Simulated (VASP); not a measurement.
# HfO2 (P1) in VASP: a series of runs

Runs on HfO2. Level: PBE. Tasks: single point, relaxation of cell and atoms.

Program: VASP 6.6.1. These are calculated values, not measurements. Logs are shortened: lines on timing, memory, paths and dates and some standing lists are left out, and cuts for length are marked.

## (1) The cell of the first run

The typed cell holds 3 atoms: a = 3.605 Å, b = 3.605 Å, c = 3.605 Å, α = 60.00°, β = 60.00°, γ = 60.00°.

## (2) Single point, PBE (atom 3 moved 0.75 Å)

INCAR reads:

```
PREC = Accurate ; ENCUT = 520
EDIFF = 1E-6 ; ISMEAR = 0
SIGMA = 0.05 ; LREAL = False
LASPH = True ; NELM = 80
ALGO = Normal ; ISIF = 2
LWAVE = False ; LCHARG = False
GGA = PE ; NBANDS = 18
```

KPOINTS reads:

```
regular mesh
0
Gamma
  8 8 8
```

POSCAR reads:

```
HfO2
1.0
    0.0000000000      2.5488057610      2.5488057610
    2.5488057610      0.0000000000      2.5488057610
    2.5488057610      2.5488057610      0.0000000000
Hf O
1 2
Direct
    0.0688421817     -0.0463334395     -0.0464775288
    0.3188421817      0.2036665605      0.2035224712
    0.6123156367      0.8426668791      0.8429550575
```

Potentials or basis: VASP PAW PBE potentials, release 64 (Hf_pv, O).

Command:

```
$ cat potpaw_PBE.64/Hf_pv/POTCAR potpaw_PBE.64/O/POTCAR > POTCAR
$ mpirun -np 1 vasp_std > vasp.out
```

OUTCAR:

```text
PREC = Accurate
   ENCUT = 520
   EDIFF = 1E-6
   ISMEAR = 0
   LREAL = False
   LASPH = True
   NELM = 80
   ISIF = 2
   GGA = PE

 ion  position               nearest neighbor table
   1  0.069  0.954  0.954-   3 1.66   3 2.12   2 2.21   2 2.21   2 2.21   2 2.21   3 2.69   3 2.69

   2  0.319  0.204  0.204-   3 1.86   1 2.21   1 2.21   1 2.21   1 2.21
   3  0.612  0.843  0.843-   1 1.66   2 1.86   1 2.12   1 2.69   1 2.69

  LATTYP: Found a face centered cubic cell.
 ALAT       =     5.0976115220

  Lattice vectors:

 A1 = (   0.0000000000,   2.5488057610,   2.5488057610)
 A2 = (   2.5488057610,   0.0000000000,   2.5488057610)
 A3 = (   2.5488057610,   2.5488057610,   0.0000000000)

Analysis of symmetry for initial positions (statically):
=====================================================================
 Subroutine PRICEL returns:
 Original cell was already a primitive cell.

 Routine SETGRP: Setting up the symmetry group for a
 face centered cubic supercell.

 Subroutine GETGRP returns: Found  1 space group operations
 (whereof  1 operations were pure point group operations)
 out of a pool of 48 trial point group operations.

The static configuration has the point symmetry C_1 .

Analysis of symmetry for dynamics (positions and initial velocities):
=====================================================================
 Subroutine PRICEL returns:
 Original cell was already a primitive cell.

 Routine SETGRP: Setting up the symmetry group for a
 face centered cubic supercell.

 Subroutine GETGRP returns: Found  1 space group operations
 (whereof  1 operations were pure point group operations)
 out of a pool of 48 trial point group operations.

The dynamic configuration has the point symmetry C_1 .

 Subroutine INISYM returns: Found  1 space group operations
 (whereof  1 operations are pure point group operations),
 and found     1 'primitive' translations

----------------------------------------------------------------------------------------

                                     Primitive cell

  volume of cell :      33.1162

  direct lattice vectors                    reciprocal lattice vectors
     0.000000000  2.548805761  2.548805761    -0.196170304  0.196170304  0.196170304
     2.548805761  0.000000000  2.548805761     0.196170304 -0.196170304  0.196170304
     2.548805761  2.548805761  0.000000000     0.196170304  0.196170304 -0.196170304

  length of vectors
     3.604555675  3.604555675  3.604555675     0.339776933  0.339776933  0.339776933

  position of ions in fractional coordinates (direct lattice)
     0.068842182  0.953666560  0.953522471
     0.318842182  0.203666560  0.203522471
     0.612315637  0.842666879  0.842955057

  ion indices of the primitive-cell ions
   primitive index   ion index
                 1           1
                 2           2
                 3           3

----------------------------------------------------------------------------------------

 KPOINTS: regular mesh

Automatic generation of k-mesh.
 Grid dimensions read from file:
 generate k-points for:    8    8    8

 Generating k-lattice:

  Cartesian coordinates                     Fractional coordinates (reciprocal lattice)
    -0.024521288  0.024521288  0.024521288     0.125000000  0.000000000  0.000000000
     0.024521288 -0.024521288  0.024521288     0.000000000  0.125000000  0.000000000
     0.024521288  0.024521288 -0.024521288     0.000000000  0.000000000  0.125000000

  Length of vectors
     0.042472117  0.042472117  0.042472117

  Shift w.r.t. Gamma in fractional coordinates (k-lattice)
     0.000000000  0.000000000  0.000000000

 Subroutine IBZKPT returns following result:
 ===========================================

 Found    260 irreducible k-points:

 Following reciprocal coordinates:
            Coordinates               Weight
  0.000000  0.000000  0.000000      1.000000
  0.125000  0.000000  0.000000      2.000000
  0.000000  0.125000  0.000000      2.000000
  0.000000  0.000000  0.125000      2.000000
  0.125000  0.125000  0.125000      2.000000
  0.250000  0.000000  0.000000      2.000000
[... 16 lines left out ...]
  0.125000  0.000000  0.250000      2.000000
  0.125000  0.125000 -0.125000      2.000000
 [... further k-points ...]
   k-points           NKPTS =    260   k-points in BZ     NKDIM =    260   number of bands    NBANDS=     18
   number of dos      NEDOS =    301   number of ions     NIONS =      3
   total plane-waves  NPLWV =  21952
   dimension x,y,z NGX =    28 NGY =   28 NGZ =   28
   dimension x,y,z NGXF=    56 NGYF=   56 NGZF=   56
   ions per type =               1   2
   NGX,Y,Z   is equivalent  to a cutoff of  12.91, 12.91, 12.91 a.u.
   NGXF,Y,Z  is equivalent  to a cutoff of  25.83, 25.83, 25.83 a.u.
 SYSTEM =  unknown system
   PREC   = accura    normal or accurate (medium, high low for compatibility)
   ISTART =      0    job   : 0-new  1-cont  2-samecut
   ICHARG =      2    charge: 1-file 2-atom 10-const
   ISPIN  =      1    spin polarized calculation?
   LNONCOLLINEAR =      F non collinear calculations
   LSORBIT =      F    spin-orbit coupling
   LASPH  =      T    aspherical Exc in radial PAW
   ENCUT  =  520.0 eV  38.22 Ry    6.18 a.u.   6.70  6.70  6.70*2*pi/ulx,y,z
   NELM   =     80;   NELMIN=  2; NELMDL= -5     # of ELM steps
   EDIFF  = 0.1E-05   stopping-criterion for ELM
   LREAL  =      F    real-space projection
   EDIFFG = 0.1E-04   stopping-criterion for IOM
   NSW    =      0    number of steps for IOM
   IBRION =     -1    ionic relax: 0-MD 1-quasi-New 2-CG
   NFREE  =      0    steps in history (QN), initial steepest desc. (CG)
   ISIF   =      2    stress and relaxation
   ISYM   =      2    0-nonsym 1-usesym 2-fastsym
   POTIM  = 0.5000    time-step for ionic-motion
   TEBEG  =    0.0;   TEEND  =   0.0 temperature during run
   PSTRESS=    0.0 pullay stress
   NELECT =      22.0000    total number of electrons
   NUPDOWN=      -1.0000    fix difference up-down
   EMIN   =  10.00;   EMAX   =-10.00  energy-range for DOS
   EFERMI =   0.00;   METHOD = LEGACY
   ISMEAR =     0;   SIGMA  =   0.05  broadening in eV -4-tet -1-fermi 0-gaus
   EFERMI_NEDOS =   21; number of points for ismear=-14 and -15
   IALGO  =     38    algorithm
   IMIX   =      4    mixing-type and parameters
     AMIX     =   0.40;   BMIX     =  1.00
     AMIX_MAG =   1.60;   BMIX_MAG =  1.00
  volume/ion in A,a.u.               =      11.04        74.49
  Fermi-wavevector in a.u.,A,eV,Ry     =   1.428463  2.699404 27.762776  2.040506
  Thomas-Fermi vector in A             =   2.548522
   LORBIT       =      0    0 simple, 1 ext, 2 COOP (PROOUT), +10 PAW based schemes
   GGA     = PE    functional components
   LHFCALC =     F    Hartree Fock is set to
   AEXX    =    0.0000 exact exchange contribution
   IVDW    =     0    specifies the selected vdW correction
   LEPSILON=     F    determine dielectric tensor
   LRPA    =     F    only Hartree local field effects (RPA)
 non-spin polarized calculation
 Gauss-broadening in eV      SIGMA  =   0.05
  energy-cutoff  :      520.00
  volume of cell :       33.12
 maximum number of plane-waves:       911
   NGX = 13   NGY = 13   NGZ = 13

 number of electron      22.0000002 magnetization

 Free energy of the ion-electron system (eV)
  ---------------------------------------------------
  ext. energy  EPLUGINS =         0.00000000
  ---------------------------------------------------
  free energy    TOTEN  =       -25.78371418 eV

  energy without entropy =      -25.78371418  energy(sigma->0) =      -25.78371418

 E-fermi :   5.2501     XC(G=0): -11.6318

 val. band max:        4.9291024142   @ k =   0.0000  -0.2500   0.2500
 cond. band min:       7.4935248763   @ k =   0.0000   0.5000   0.5000
 fundamental gap:      2.5644224621
 Fermi energy:         5.2501465774

 k-point     1 :       0.0000    0.0000    0.0000
  band No.  band energies     occupation
      1     -25.8628      2.00000
      2     -24.9847      2.00000
      3     -24.9808      2.00000
      4     -15.1776      2.00000
      5     -11.3773      2.00000
      6      -1.9676      2.00000
[... 10 lines left out ...]
     17      16.4086      0.00000
     18      18.4024      0.00000

 k-point     2 :       0.1250    0.0000    0.0000
  band No.  band energies     occupation
      1     -25.9666      2.00000
      2     -24.9930      2.00000
      3     -24.9907      2.00000
      4     -14.8525      2.00000
      5     -11.4922      2.00000
      6      -1.9623      2.00000
[... 10 lines left out ...]
     17      16.0820      0.00000
     18      18.5508      0.00000

 k-point     3 :       0.0000    0.1250    0.0000
  band No.  band energies     occupation
      1     -25.8737      2.00000
      2     -25.0356      2.00000
      3     -24.9882      2.00000
      4     -15.0714      2.00000
      5     -11.4460      2.00000
      6      -1.8710      2.00000
[... 10 lines left out ...]
     17      16.2692      0.00000
     18      18.1619      0.00000

 k-point     4 :       0.0000    0.0000    0.1250
  band No.  band energies     occupation
      1     -25.8737      2.00000
      2     -25.0358      2.00000
      3     -24.9880      2.00000
      4     -15.0716      2.00000
      5     -11.4458      2.00000
      6      -1.8716      2.00000
[... 375 lines left out ...]
      4     -14.7901      2.00000
      5     -11.6756      2.00000
      6      -1.3377      2.00000
[... 10 lines left out ...]
     17      15.4631      0.00000
     18      17.9426      0.00000

 k-point    23 :       0.1250    0.0000    0.2500
  band No.  band energies     occupation
      1     -25.9495      2.00000
      2     -25.1272      2.00000
      3     -25.0171      2.00000
      4     -14.6648      2.00000
      5     -11.5558      2.00000
      6      -1.9958      2.00000
[... 10 lines left out ...]
     17      16.0197      0.00000
     18      18.4764      0.00000

 k-point    24 :       0.1250    0.1250   -0.1250
  band No.  band energies     occupation
      1     -25.9777      2.00000
      2     -25.1042      2.00000
      3     -25.0165      2.00000
      4     -14.6478      2.00000
      5     -11.5622      2.00000
      6      -1.9611      2.00000
[... 10 lines left out ...]
     17      16.3651      0.00000
     18      18.0688      0.00000

 [... further k-points ...]

------------------------ aborting loop because EDIFF is reached ----------------------------------------

  FORCE on cell =-STRESS in cart. coord.  units (eV):
  Direction    XX          YY          ZZ          XY          YZ          ZX
  --------------------------------------------------------------------------------------
  -------------------------------------------------------------------------------------
  Total       14.0140898      9.9801701      9.9715028     -2.8967035     10.8871582     -2.8814205
  in kB      678.0086914    482.8456348    482.4263063   -140.1439679    526.7261736   -139.4045673
  external PRESSURE =     547.7602108 kB  Pullay stress =       0.0000000 kB

 VOLUME and BASIS-vectors are now :
 -----------------------------------------------------------------------------
  energy-cutoff  :      520.00
  volume of cell :       33.12
      direct lattice vectors                 reciprocal lattice vectors
     0.000000000  2.548805761  2.548805761    -0.196170304  0.196170304  0.196170304
     2.548805761  0.000000000  2.548805761     0.196170304 -0.196170304  0.196170304
     2.548805761  2.548805761  0.000000000     0.196170304  0.196170304 -0.196170304

 POSITION                                       TOTAL-FORCE (eV/Angst)
 -----------------------------------------------------------------------------------
      4.86105      2.60581      2.60618         3.978430     -7.152819     -7.140585
      1.03785      1.33141      1.33177         8.337781     -1.035959     -1.039742
      4.29632      3.70920      3.70847       -12.316210      8.188777      8.180328
 -----------------------------------------------------------------------------------
    total drift:                               -0.000087      0.000116      0.000111

  FREE ENERGIE OF THE ION-ELECTRON SYSTEM (eV)
  ---------------------------------------------------
  free  energy   TOTEN  =       -25.7837141844 eV

  energy  without entropy=      -25.7837141844  energy(sigma->0) =      -25.78371418
```

It took 98 s on 1 thread of AMD EPYC 9R14 (Zen 4), shared host; peak memory 0.24 GiB.

Results:

```
Free energy            : -25.7837 eV
Pressure               : 54.8 GPa
Largest force          : 16.902 eV/Å
Band gap on the k mesh : 2.56 eV (least direct gap 2.66 eV)
```

Forces in eV/Å, atoms in the order of the input:
```
Hf    3.978  -7.153  -7.141
O     8.338  -1.036  -1.040
O   -12.316   8.189   8.180
```

Stress tensor (GPa, compression positive):
```
 67.80 -14.01 -13.94
-14.01  48.28  52.67
-13.94  52.67  48.24
```

Caveat: the cell differs from its parent crystal (atom 3 moved 0.75 Å); the stress differs along the axes, from 48 to 68 GPa; spin-orbit coupling is left out, which moves the levels of the heavy elements; forces of over 1 eV/Å act on the atoms, so gaps and moduli don't describe the material at rest.

## (3) Relaxation of cell and atoms, PBE

INCAR reads:

```
SYSTEM = HfO2
  ALGO = Normal
  EDIFF = 1E-6
  EDIFFG = -0.01
  ENCUT = 600
  GGA = PE
  IBRION = 2
  ISIF = 3
  ISMEAR = 0
  LASPH = .True.
  LCHARG = .False.
  LREAL = .False.
  LWAVE = .False.
  NELM = 60
  NSW = 100
  PREC = Accurate
  SIGMA = 0.05
```

KPOINTS reads:

```
k-points
0
Gamma
  8 8 8
  0 0 0
```

POSCAR is that of step 2.

Potentials or basis: VASP PAW PBE potentials, release 64 (Hf_pv, O).

Command:

```
$ cat potpaw_PBE.64/Hf_pv/POTCAR potpaw_PBE.64/O/POTCAR > POTCAR
$ mpirun -np 1 vasp_std > vasp.out
```

It took 22 min on 1 thread of AMD EPYC 9R14 (Zen 4), shared host; peak memory 0.28 GiB.

The run converged. Its results:

```yaml
Free_energy: -30.2551 eV
Relaxed_volume: 10.86 Å³/atom
Relaxed_cell: a = 3.583 Å, b = 3.586 Å, c = 3.586 Å, α = 60.03°, β = 60.01°, γ = 60.01°
Space_group_after_relaxing_to_0.1_Å: Fm-3m (No. 225)
Energy_gained_by_relaxing: 1488.2 meV/atom
Ionic_steps: 23
Pressure_after_relaxing: 0.0 GPa
Largest_force_after_relaxing: 0.010 eV/Å
Band_gap_on_the_k_mesh: 3.80 eV
```

Forces in eV/Å, atoms in the order of the input:
```
Hf  -0.009 -0.003 -0.003
O    0.006  0.002  0.002
O    0.002  0.001  0.001
```

Stress tensor (GPa, compression positive):
```
-0.03 -0.02 -0.02
-0.02  0.01  0.10
-0.02  0.10  0.01
```

Step by step:
```tsv
step	energy change (eV)	largest force (eV/Å)	pressure (GPa)	volume (Å³)
1	0.0000	16.8971	54.53	33.12
2	-0.8512	2.4287	-33.02	53.15
3	-1.8418	1.8606	-29.99	49.10
4	-2.2958	1.7558	-28.51	46.72
5	-3.2949	2.5140	-21.89	39.67
6	-3.4474	3.7807	-10.72	36.33
7	-3.4629	3.2801	-15.42	37.33
8	-3.4664	3.4357	-13.99	36.98
9	-4.2246	1.2768	2.00	33.08
10	-4.2271	1.3097	3.99	32.84
11	-4.3812	0.5365	-1.42	33.15
12	-4.3859	0.6122	-2.20	33.21
13	-4.4425	0.3425	0.44	32.64
14	-4.4511	0.2893	2.57	32.32
15	-4.4578	0.2454	-2.26	32.91
16	-4.4596	0.1971	-0.84	32.72
17	-4.4633	0.1306	0.03	32.59
18	-4.4636	0.1363	0.41	32.55
19	-4.4644	0.0454	-0.32	32.63
20	-4.4644	0.0438	-0.33	32.64
21	-4.4645	0.0161	0.32	32.55
22	-4.4646	0.0178	0.10	32.58
23	-4.4646	0.0096	0.00	32.59
```

Final structure:
```cif
data_structure
_symmetry_space_group_name_H-M 'P 1'
_symmetry_Int_Tables_number 1
_cell_length_a 3.5830
_cell_length_b 3.5860
_cell_length_c 3.5860
_cell_angle_alpha 60.032
_cell_angle_beta 60.011
_cell_angle_gamma 60.011
_cell_volume 32.59
loop_
_atom_site_label
_atom_site_type_symbol
_atom_site_fract_x
_atom_site_fract_y
_atom_site_fract_z
_atom_site_occupancy
Hf1 Hf 0.99990 0.00023 0.00023 1
O1 O 0.24993 0.24996 0.24996 1
O2 O 0.75017 0.74981 0.74981 1
```

Levels at points of the mesh, in eV from the valence-band top:
```tsv
k point	band 9	band 10	band 11	band 12	band 13	band 14
(0.00, 0.00, 0.00)	-0.61	-0.61	-0.60	3.88	3.88	5.84
(0.50, 0.00, 0.00)	-2.73	-1.83	-1.83	4.61	4.61	6.99
(0.00, 0.50, 0.00)	-2.73	-1.83	-1.83	4.60	4.61	6.98
(0.00, 0.00, 0.50)	-2.73	-1.83	-1.83	4.60	4.61	6.98
(0.50, 0.50, 0.50)	-2.73	-1.83	-1.83	4.60	4.61	6.99
(0.50, 0.50, 0.00)	-1.53	-1.52	0.00	3.80	5.50	6.63
(0.00, 0.50, 0.50)	-1.53	-1.52	0.00	3.80	5.50	6.63
(0.50, 0.00, 0.50)	-1.53	-1.52	0.00	3.80	5.50	6.63
```

Caveat: spin-orbit coupling is left out, which moves the levels of the heavy elements.
